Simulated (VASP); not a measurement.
# P (R-3m) in VASP: single point with PBE

Aim: the single point of P with PBE.

Program: VASP 6.6.1. These are calculated values, not measurements. Logs are shortened: lines on timing, memory, paths and dates and some standing lists are left out, and cuts for length are marked.

## 1. The cell of the first run

Symmetry: R-3m, No. 166, trigonal system. The conventional cell has a = 3.395 Å, b = 3.395 Å, c = 9.443 Å, α = 90.00°, β = 90.00°, γ = 120.00°. Within 3.0 Å of P (site symmetry 3m) lie 6 P at 2.27 to 2.80 Å.

## 2. Single point, PBE (As replaced by P, lengths x 0.939, strained)

INCAR

```
SYSTEM = P
ALGO     = Normal         ! electronic algorithm
EDIFF    = 1E-6           ! SCF threshold, eV
ENCUT    = 500            ! plane-wave cutoff, eV
GGA      = PE             ! functional
GGA_COMPAT= .FALSE.      
ISIF     = 2              ! what is computed and relaxed
ISMEAR   = 0              ! smearing method
LASPH    = .TRUE.         ! aspherical terms in the spheres
LCHARG   = .FALSE.        ! write CHGCAR
LREAL    = .FALSE.        ! projectors in reciprocal space
LWAVE    = .FALSE.        ! write WAVECAR
NBANDS   = 12             ! bands
NELM     = 120            ! most SCF steps
PREC     = Accurate       ! precision mode
SIGMA    = 0.1            ! smearing width, eV
```

KPOINTS

```
k-points
0
G
  6 6 6
  0 0 0
```

POSCAR

```
P
1.0
    1.6974069678      0.9799983698      3.1476377144
   -1.6974069678      0.9799983698      3.1476377144
    0.0000000000     -1.9599967395      3.1476377144
P
2
Direct
    0.2275400000      0.2275400000      0.2275400000
    0.7724600000      0.7724600000      0.7724600000
```

Potentials or basis: VASP PAW PBE potentials, release 64 (P).

The run is started by

```console
cat potpaw_PBE.64/P/POTCAR > POTCAR
mpirun -np 1 vasp_std > vasp.out
```

OUTCAR:

```text
SYSTEM = P
   EDIFF = 1E-6
   ENCUT = 500
   GGA = PE
   ISIF = 2
   ISMEAR = 0
   LASPH = .TRUE.
   LREAL = .FALSE.
   NELM = 120
   PREC = Accurate

 ion  position               nearest neighbor table
   1  0.228  0.228  0.228-   2 2.27   2 2.27   2 2.27   2 2.80   2 2.80   2 2.80
   2  0.772  0.772  0.772-   1 2.27   1 2.27   1 2.27   1 2.80   1 2.80   1 2.80

  LATTYP: Found a trigonal (rhomboedric) cell.
 ALAT       =     3.7079927724
 COS(alpha) =     0.5808936906

  Lattice vectors:

 A1 = (   1.6974069678,   0.9799983698,   3.1476377144)
 A2 = (  -1.6974069678,   0.9799983698,   3.1476377144)
 A3 = (   0.0000000000,  -1.9599967395,   3.1476377144)

Analysis of symmetry for initial positions (statically):
=====================================================================
 Subroutine PRICEL returns:
 Original cell was already a primitive cell.

 Routine SETGRP: Setting up the symmetry group for a
 trigonal (rhombohedral) supercell.

 Subroutine GETGRP returns: Found 12 space group operations
 (whereof 12 operations were pure point group operations)
 out of a pool of 12 trial point group operations.

The static configuration has the point symmetry D_3d.

Analysis of symmetry for dynamics (positions and initial velocities):
=====================================================================
 Subroutine PRICEL returns:
 Original cell was already a primitive cell.

 Routine SETGRP: Setting up the symmetry group for a
 trigonal (rhombohedral) supercell.

 Subroutine GETGRP returns: Found 12 space group operations
 (whereof 12 operations were pure point group operations)
 out of a pool of 12 trial point group operations.

The dynamic configuration has the point symmetry D_3d.

 Subroutine INISYM returns: Found 12 space group operations
 (whereof 12 operations are pure point group operations),
 and found     1 'primitive' translations

----------------------------------------------------------------------------------------

                                     Primitive cell

  volume of cell :      31.4157

  direct lattice vectors                    reciprocal lattice vectors
     1.697406968  0.979998370  3.147637714     0.294566954  0.170068310  0.105899523
    -1.697406968  0.979998370  3.147637714    -0.294566954  0.170068310  0.105899523
     0.000000000 -1.959996739  3.147637714     0.000000000 -0.340136620  0.105899523

  length of vectors
     3.707992772  3.707992772  3.707992772     0.356240971  0.356240971  0.356240971

  position of ions in fractional coordinates (direct lattice)
[... 90 lines left out ...]
   NELECT =      10.0000    total number of electrons
   NUPDOWN=      -1.0000    fix difference up-down
   EMIN   =  10.00;   EMAX   =-10.00  energy-range for DOS
   EFERMI =   0.00;   METHOD = LEGACY
   ISMEAR =     0;   SIGMA  =   0.10  broadening in eV -4-tet -1-fermi 0-gaus
   EFERMI_NEDOS =   21; number of points for ismear=-14 and -15
   IALGO  =     38    algorithm
   IMIX   =      4    mixing-type and parameters
     AMIX     =   0.40;   BMIX     =  1.00
     AMIX_MAG =   1.60;   BMIX_MAG =  1.00
  volume/ion in A,a.u.               =      15.71       106.00
  Fermi-wavevector in a.u.,A,eV,Ry     =   1.117787  2.112311 16.999769  1.249448
  Thomas-Fermi vector in A             =   2.254413
   LORBIT       =      0    0 simple, 1 ext, 2 COOP (PROOUT), +10 PAW based schemes
   GGA     = PE    functional components
   LHFCALC =     F    Hartree Fock is set to
   AEXX    =    0.0000 exact exchange contribution
   IVDW    =     0    specifies the selected vdW correction
   LEPSILON=     F    determine dielectric tensor
   LRPA    =     F    only Hartree local field effects (RPA)
 non-spin polarized calculation
 Gauss-broadening in eV      SIGMA  =   0.10
  energy-cutoff  :      500.00
  volume of cell :       31.42
 maximum number of plane-waves:       812
   NGX = 13   NGY = 13   NGZ = 13

 number of electron      10.0000000 magnetization

 Free energy of the ion-electron system (eV)
  ---------------------------------------------------
  ext. energy  EPLUGINS =         0.00000000
  ---------------------------------------------------
  free energy    TOTEN  =       -10.65514059 eV

  energy without entropy =      -10.65291745  energy(sigma->0) =      -10.65402902

 E-fermi :   9.4143     XC(G=0): -10.8781

 val. band max:        9.4141116751   @ k =   0.5000  -0.0000   0.0000
 cond. band min:       9.5436737061   @ k =  -0.3333   0.1667   0.0000
 fundamental gap:      0.1295620310
 Fermi energy:         9.4143113359

 k-point     1 :       0.0000    0.0000    0.0000
  band No.  band energies     occupation
      1      -7.4563      2.00000
      2       5.7188      2.00000
      3       5.8552      2.00000
      4       6.5400      2.00000
      5       6.5400      2.00000
      6      10.8454      0.00000
      7      12.0645      0.00000
      8      12.0645      0.00000
      9      15.2205      0.00000
     10      15.2205      0.00000
     11      16.4886      0.00000
     12      16.4908      0.00000
[... 331 lines left out ...]
 k-point    24 :      -0.3333    0.5000    0.1667
  band No.  band energies     occupation
      1      -3.3241      2.00000
      2      -1.1678      2.00000
      3       1.5428      2.00000
      4       2.6134      2.00000
      5       6.5908      2.00000
      6      11.5062      0.00000
      7      12.4010      0.00000
      8      16.3976      0.00000
      9      16.5900      0.00000
     10      17.9198      0.00000
     11      21.0211      0.00000
     12      22.6230      0.00000

 [... further k-points ...]

------------------------ aborting loop because EDIFF is reached ----------------------------------------

  FORCE on cell =-STRESS in cart. coord.  units (eV):
  Direction    XX          YY          ZZ          XY          YZ          ZX
  --------------------------------------------------------------------------------------
  -------------------------------------------------------------------------------------
  Total        1.0653885      1.0653885      0.2747957     -0.0000000      0.0000000      0.0000000
  in kB       54.3339487     54.3339487     14.0143597     -0.0000000      0.0000000      0.0000000
  external PRESSURE =      40.8940857 kB  Pullay stress =       0.0000000 kB

 VOLUME and BASIS-vectors are now :
 -----------------------------------------------------------------------------
  energy-cutoff  :      500.00
  volume of cell :       31.42
      direct lattice vectors                 reciprocal lattice vectors
     1.697406968  0.979998370  3.147637714     0.294566954  0.170068310  0.105899523
    -1.697406968  0.979998370  3.147637714    -0.294566954  0.170068310  0.105899523
     0.000000000 -1.959996739  3.147637714     0.000000000 -0.340136620  0.105899523

 POSITION                                       TOTAL-FORCE (eV/Angst)
 -----------------------------------------------------------------------------------
      0.00000      0.00000      2.14864         0.000000      0.000000      0.018688
      0.00000      0.00000      7.29427         0.000000     -0.000000     -0.018688
 -----------------------------------------------------------------------------------
    total drift:                               -0.000000      0.000000     -0.000000

  FREE ENERGIE OF THE ION-ELECTRON SYSTEM (eV)
  ---------------------------------------------------
  free  energy   TOTEN  =       -10.6551405888 eV

  energy  without entropy=      -10.6529174460  energy(sigma->0) =      -10.65402902
```

stdout:

```text
POSCAR found type information on POSCAR P
 POSCAR found :  1 types and       2 ions
 scaLAPACK will be used
 LDA part: xc-table for (Slater+PW92), standard interpolation
 POSCAR, INCAR and KPOINTS ok, starting setup
 FFT: planning ... GRIDC
 FFT: planning ... GRID_SOFT
 FFT: planning ... GRID
 WAVECAR not read
 entering main loop
```

It took 22 s on 1 thread of Intel Xeon 8259CL, shared host; peak memory 0.15 GiB.

What came out:

- Free energy: -10.6551 eV
- Pressure: 4.1 GPa
- Largest force: 0.019 eV/Å
- Band gap on the k mesh: zero (bands 5 and 6 overlap by 0.68 eV)

Forces on the atoms (eV/Å):
```
P    0.000  0.000  0.019
P    0.000  0.000 -0.019
```

Caveat: the k points lie up to 0.37 Å⁻¹ apart, too coarse for converged energies and pressures of a metal; the cell differs from its parent crystal (As replaced by P, lengths x 0.939, strained).

The gap in the log of VASP goes by the Fermi energy; the results here count the filled bands.